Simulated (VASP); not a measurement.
# TaTl3Ag3 (P-6m2) in VASP: single point with PBE

Aim: the single point of TaTl3Ag3 with PBE.

All numbers are computed with VASP 6.6.1; they aren't measurements. Logs are shortened: lines on timing, memory, paths and dates and some standing lists are left out, and cuts for length are marked.

### 1 The cell of the first run

The structure is hexagonal, space group P-6m2 (No. 187). The conventional cell has a = 6.282 Å, b = 6.282 Å, c = 4.754 Å, α = 90.00°, β = 90.00°, γ = 120.00°. Ta (site symmetry -6m2) has 6 Ag at 2.91 Å and 6 Tl at 3.14 Å within 3.8 Å. Within 4.0 Å of Tl (site symmetry mm2) lie 4 Ag at 3.04 Å and 4 Tl at 3.08 to 3.20 Å and 2 Ta at 3.14 Å. Ag (site symmetry mm2) has 4 Ag at 2.90 to 3.38 Å and 2 Ta at 2.91 Å and 4 Tl at 3.04 Å within 3.8 Å.

The cell was generated, and may not be a known phase.

### 2 Single point, PBE

INCAR

```
ALGO = Normal ; EDIFF = 1E-6
ENCUT = 500 ; GGA = PE
GGA_COMPAT = False ; ISIF = 2
ISMEAR = 0 ; LASPH = True
LCHARG = False ; LREAL = False
LWAVE = False ; NBANDS = 50
NELM = 120 ; PREC = Accurate
SIGMA = 0.2
```

KPOINTS

```
k-points
0
Gamma
  3 3 3
```

POSCAR

```
TaTl3Ag3
1.0
    6.2815707697      0.0000000000      0.0000000000
   -3.1407853848      5.4399998622      0.0000000000
    0.0000000000      0.0000000000      4.7536804997
Ta Tl Ag
1 3 3
Direct
    0.6666666667      0.3333333333      0.5000000000
    0.1699192739      0.8300807261      0.5000000000
    0.1699192739      0.3398385477      0.5000000000
    0.6601614523      0.8300807261      0.5000000000
    0.8208145012      0.1791854988      0.0000000000
    0.8208145012      0.6416290023      0.0000000000
    0.3583709977      0.1791854988      0.0000000000
```

Potentials or basis: VASP PAW PBE potentials, release 64 (Ta_pv, Tl_d, Ag).

On the command line:

```sh
> cat potpaw_PBE.64/Ta_pv/POTCAR potpaw_PBE.64/Tl_d/POTCAR potpaw_PBE.64/Ag/POTCAR > POTCAR
> mpirun -np 1 vasp_std > vasp.out
```

OUTCAR:

```text
EDIFF = 1E-6
   ENCUT = 500
   GGA = PE
   ISIF = 2
   ISMEAR = 0
   LASPH = True
   LREAL = False
   NELM = 120
   PREC = Accurate

 ion  position               nearest neighbor table
   1  0.667  0.333  0.500-   6 2.91   6 2.91   5 2.91   5 2.91   7 2.91   7 2.91   4 3.14   4 3.14
                             2 3.14   3 3.14   2 3.14   3 3.14
   2  0.170  0.830  0.500-   7 3.04   7 3.04   6 3.04   6 3.04   3 3.08   4 3.08   1 3.14   1 3.14
                             3 3.20   4 3.20
   3  0.170  0.340  0.500-   7 3.04   7 3.04   5 3.04   5 3.04   2 3.08   4 3.08   1 3.14   1 3.14
                             2 3.20   4 3.20
   4  0.660  0.830  0.500-   5 3.04   5 3.04   6 3.04   6 3.04   3 3.08   2 3.08   1 3.14   1 3.14
                             3 3.20   2 3.20
   5  0.821  0.179  0.000-   6 2.90   7 2.90   1 2.91   1 2.91   4 3.04   4 3.04   3 3.04   3 3.04
                             6 3.38   7 3.38
   6  0.821  0.642  0.000-   5 2.90   7 2.90   1 2.91   1 2.91   4 3.04   4 3.04   2 3.04   2 3.04
                             5 3.38   7 3.38
   7  0.358  0.179  0.000-   6 2.90   5 2.90   1 2.91   1 2.91   2 3.04   2 3.04   3 3.04   3 3.04
                             6 3.38   5 3.38

  LATTYP: Found a hexagonal cell.
 ALAT       =     6.2815707697
 C/A-ratio  =     0.7567662093

  Lattice vectors:

 A1 = (   6.2815707697,   0.0000000000,   0.0000000000)
 A2 = (  -3.1407853848,   5.4399998622,   0.0000000000)
 A3 = (   0.0000000000,   0.0000000000,   4.7536804997)

Analysis of symmetry for initial positions (statically):
=====================================================================
 Subroutine PRICEL returns:
 Original cell was already a primitive cell.

 Routine SETGRP: Setting up the symmetry group for a
 hexagonal supercell.

 Subroutine GETGRP returns: Found 12 space group operations
 (whereof 12 operations were pure point group operations)
 out of a pool of 24 trial point group operations.

The static configuration has the point symmetry D_3h.

Analysis of symmetry for dynamics (positions and initial velocities):
=====================================================================
 Subroutine PRICEL returns:
 Original cell was already a primitive cell.

 Routine SETGRP: Setting up the symmetry group for a
 hexagonal supercell.

 Subroutine GETGRP returns: Found 12 space group operations
 (whereof 12 operations were pure point group operations)
 out of a pool of 24 trial point group operations.

The dynamic configuration has the point symmetry D_3h.

 Subroutine INISYM returns: Found 12 space group operations
 (whereof 12 operations are pure point group operations),
 and found     1 'primitive' translations

----------------------------------------------------------------------------------------

                                     Primitive cell

  volume of cell :     162.4416

  direct lattice vectors                    reciprocal lattice vectors
     6.281570770  0.000000000  0.000000000     0.159195850  0.091911767  0.000000000
    -3.140785385  5.439999862  0.000000000     0.000000000  0.183823534  0.000000000
     0.000000000  0.000000000  4.753680500     0.000000000  0.000000000  0.210363317

  length of vectors
     6.281570770  6.281570770  4.753680500     0.183823534  0.183823534  0.210363317

  position of ions in fractional coordinates (direct lattice)
     0.666666667  0.333333333  0.500000000
     0.169919274  0.830080726  0.500000000
     0.169919274  0.339838548  0.500000000
     0.660161452  0.830080726  0.500000000
     0.820814501  0.179185499  0.000000000
     0.820814501  0.641629002  0.000000000
     0.358370998  0.179185499  0.000000000

  ion indices of the primitive-cell ions
   primitive index   ion index
                 1           1
                 2           2
                 3           3
                 4           4
                 5           5
                 6           6
                 7           7

----------------------------------------------------------------------------------------

 KPOINTS: k-points

Automatic generation of k-mesh.
 Grid dimensions read from file:
 generate k-points for:    3    3    3

 Generating k-lattice:

  Cartesian coordinates                     Fractional coordinates (reciprocal lattice)
     0.053065283  0.030637256  0.000000000     0.333333333  0.000000000  0.000000000
     0.000000000  0.061274511  0.000000000     0.000000000  0.333333333  0.000000000
     0.000000000  0.000000000  0.070121106     0.000000000  0.000000000  0.333333333

  Length of vectors
     0.061274511  0.061274511  0.070121106

  Shift w.r.t. Gamma in fractional coordinates (k-lattice)
     0.000000000  0.000000000  0.000000000

 Subroutine IBZKPT returns following result:
 ===========================================

 Found      6 irreducible k-points:

 Following reciprocal coordinates:
            Coordinates               Weight
  0.000000  0.000000  0.000000      1.000000
  0.333333  0.000000  0.000000      6.000000
  0.333333  0.333333  0.000000      2.000000
  0.000000  0.000000  0.333333      2.000000
  0.333333  0.000000  0.333333     12.000000
  0.333333  0.333333  0.333333      4.000000
   k-points           NKPTS =      6   k-points in BZ     NKDIM =      6   number of bands    NBANDS=     50
   number of dos      NEDOS =    301   number of ions     NIONS =      7
   total plane-waves  NPLWV =  82944
   dimension x,y,z NGX =    48 NGY =   48 NGZ =   36
   dimension x,y,z NGXF=    96 NGYF=   96 NGZF=   72
   ions per type =               1   3   3
   NGX,Y,Z   is equivalent  to a cutoff of  12.70, 12.70, 12.59 a.u.
   NGXF,Y,Z  is equivalent  to a cutoff of  25.41, 25.41, 25.18 a.u.
 SYSTEM =  unknown system
   PREC   = accura    normal or accurate (medium, high low for compatibility)
   ISTART =      0    job   : 0-new  1-cont  2-samecut
   ICHARG =      2    charge: 1-file 2-atom 10-const
   ISPIN  =      1    spin polarized calculation?
   LNONCOLLINEAR =      F non collinear calculations
   LSORBIT =      F    spin-orbit coupling
   LASPH  =      T    aspherical Exc in radial PAW
   ENCUT  =  500.0 eV  36.75 Ry    6.06 a.u.  11.45 11.45  8.67*2*pi/ulx,y,z
   NELM   =    120;   NELMIN=  2; NELMDL= -5     # of ELM steps
   EDIFF  = 0.1E-05   stopping-criterion for ELM
   LREAL  =      F    real-space projection
   EDIFFG = 0.1E-04   stopping-criterion for IOM
   NSW    =      0    number of steps for IOM
   IBRION =     -1    ionic relax: 0-MD 1-quasi-New 2-CG
   NFREE  =      0    steps in history (QN), initial steepest desc. (CG)
   ISIF   =      2    stress and relaxation
   ISYM   =      2    0-nonsym 1-usesym 2-fastsym
   POTIM  = 0.5000    time-step for ionic-motion
   TEBEG  =    0.0;   TEEND  =   0.0 temperature during run
   PSTRESS=    0.0 pullay stress
   NELECT =      83.0000    total number of electrons
   NUPDOWN=      -1.0000    fix difference up-down
   EMIN   =  10.00;   EMAX   =-10.00  energy-range for DOS
   EFERMI =   0.00;   METHOD = LEGACY
   ISMEAR =     0;   SIGMA  =   0.20  broadening in eV -4-tet -1-fermi 0-gaus
   EFERMI_NEDOS =   21; number of points for ismear=-14 and -15
   IALGO  =     38    algorithm
   IMIX   =      4    mixing-type and parameters
     AMIX     =   0.40;   BMIX     =  1.00
     AMIX_MAG =   1.60;   BMIX_MAG =  1.00
  volume/ion in A,a.u.               =      23.21       156.60
  Fermi-wavevector in a.u.,A,eV,Ry     =   1.308786  2.473246 23.305685  1.712920
  Thomas-Fermi vector in A             =   2.439429
   LORBIT       =      0    0 simple, 1 ext, 2 COOP (PROOUT), +10 PAW based schemes
   GGA     = PE    functional components
   LHFCALC =     F    Hartree Fock is set to
   AEXX    =    0.0000 exact exchange contribution
   IVDW    =     0    specifies the selected vdW correction
   LEPSILON=     F    determine dielectric tensor
   LRPA    =     F    only Hartree local field effects (RPA)
 non-spin polarized calculation
 Gauss-broadening in eV      SIGMA  =   0.20
  energy-cutoff  :      500.00
  volume of cell :      162.44
 maximum number of plane-waves:      4181
 NGX is ok and might be reduce to    48

 number of electron      83.0000004 magnetization

 Free energy of the ion-electron system (eV)
  ---------------------------------------------------
  ext. energy  EPLUGINS =         0.00000000
  ---------------------------------------------------
  free energy    TOTEN  =       -24.05082210 eV

  energy without entropy =      -23.96012536  energy(sigma->0) =      -24.00547373

 E-fermi :   6.7126     XC(G=0): -10.8228

 val. band max:        6.6534406152   @ k =   0.3333   0.3333   0.0000
 cond. band min:       6.8276578295   @ k =   0.3333   0.0000   0.0000
 fundamental gap:      0.1742172143
 Fermi energy:         6.7125707834

 k-point     1 :       0.0000    0.0000    0.0000
  band No.  band energies     occupation
      1     -28.4213      2.00000
      2     -28.4213      2.00000
      3     -28.3860      2.00000
      4      -5.7238      2.00000
      5      -5.4570      2.00000
      6      -5.4570      2.00000
[... 42 lines left out ...]
     49      11.1235      0.00000
     50      11.6641      0.00000

 k-point     2 :       0.3333    0.0000    0.0000
  band No.  band energies     occupation
      1     -28.4222      2.00000
      2     -28.4216      2.00000
      3     -28.3861      2.00000
      4      -5.5493      2.00000
      5      -5.3535      2.00000
      6      -5.2013      2.00000
[... 42 lines left out ...]
     49      10.6864      0.00000
     50      10.9780      0.00000

 k-point     3 :       0.3333    0.3333    0.0000
  band No.  band energies     occupation
      1     -28.4222      2.00000
      2     -28.4222      2.00000
      3     -28.3861      2.00000
      4      -5.3044      2.00000
      5      -5.2814      2.00000
      6      -5.2039      2.00000
[... 42 lines left out ...]
     49       9.9529      0.00000
     50      11.2787      0.00000

 k-point     4 :       0.0000    0.0000    0.3333
  band No.  band energies     occupation
      1     -28.4208      2.00000
      2     -28.4208      2.00000
      3     -28.3877      2.00000
      4      -5.7202      2.00000
      5      -5.4490      2.00000
      6      -5.4490      2.00000
[... 42 lines left out ...]
     49       9.3872      0.00000
     50      11.2102      0.00000

 k-point     5 :       0.3333    0.0000    0.3333
  band No.  band energies     occupation
      1     -28.4218      2.00000
      2     -28.4211      2.00000
      3     -28.3877      2.00000
      4      -5.5455      2.00000
      5      -5.3462      2.00000
      6      -5.1941      2.00000
[... 42 lines left out ...]
     49      10.8845      0.00000
     50      11.8960      0.00000

 k-point     6 :       0.3333    0.3333    0.3333
  band No.  band energies     occupation
      1     -28.4218      2.00000
      2     -28.4217      2.00000
      3     -28.3877      2.00000
      4      -5.3031      2.00000
      5      -5.2766      2.00000
      6      -5.1953      2.00000
[... 42 lines left out ...]
     49      11.5404      0.00000
     50      11.6713      0.00000

------------------------ aborting loop because EDIFF is reached ----------------------------------------

  FORCE on cell =-STRESS in cart. coord.  units (eV):
  Direction    XX          YY          ZZ          XY          YZ          ZX
  --------------------------------------------------------------------------------------
  -------------------------------------------------------------------------------------
  Total        0.2571482      0.2571482      0.1769208      0.0000000      0.0000000      0.0000000
  in kB        2.5362785      2.5362785      1.7449876      0.0000000      0.0000000      0.0000000
  external PRESSURE =       2.2725148 kB  Pullay stress =       0.0000000 kB

 VOLUME and BASIS-vectors are now :
 -----------------------------------------------------------------------------
  energy-cutoff  :      500.00
  volume of cell :      162.44
      direct lattice vectors                 reciprocal lattice vectors
     6.281570770  0.000000000  0.000000000     0.159195850  0.091911767  0.000000000
    -3.140785385  5.439999862  0.000000000     0.000000000  0.183823534  0.000000000
     0.000000000  0.000000000  4.753680500     0.000000000  0.000000000  0.210363317

 POSITION                                       TOTAL-FORCE (eV/Angst)
 -----------------------------------------------------------------------------------
      3.14079      1.81333      2.37684        -0.000000     -0.000000      0.000000
     -1.53975      4.51564      2.37684        -0.051151      0.029532      0.000000
      0.00000      1.84872      2.37684        -0.000000     -0.059064     -0.000000
      1.53975      4.51564      2.37684         0.051151      0.029532      0.000000
      4.59322      0.97477      0.00000         0.062126     -0.035869      0.000000
      3.14079      3.49046      0.00000         0.000000      0.071737     -0.000000
      1.68835      0.97477      0.00000        -0.062126     -0.035869      0.000000
 -----------------------------------------------------------------------------------
    total drift:                               -0.000000      0.000000      0.000000

  FREE ENERGIE OF THE ION-ELECTRON SYSTEM (eV)
  ---------------------------------------------------
  free  energy   TOTEN  =       -24.0508221014 eV

  energy  without entropy=      -23.9601253609  energy(sigma->0) =      -24.00547373
```

Run time: 56 s. Hardware: 1 thread of Intel Xeon 8481C, shared host; peak memory 0.3 GiB.

What came out:

- Free energy: -24.0508 eV
- Pressure: 0.2 GPa
- Largest force: 0.072 eV/Å
- Band gap on the k mesh: zero (an odd number of electrons rules out a gap without spin polarisation)

Forces on the atoms (eV/Å):
```
Ta   0.000  0.000  0.000
Tl  -0.051  0.030  0.000
Tl   0.000 -0.059  0.000
Tl   0.051  0.030  0.000
Ag   0.062 -0.036  0.000
Ag   0.000  0.072  0.000
Ag  -0.062 -0.036  0.000
```

Caveat: the k points lie up to 0.44 Å⁻¹ apart, too coarse for converged energies and pressures of a metal; spin-orbit coupling is left out, which moves the levels of the heavy elements.

The gap in the log of VASP goes by the Fermi energy; the results here count the filled bands.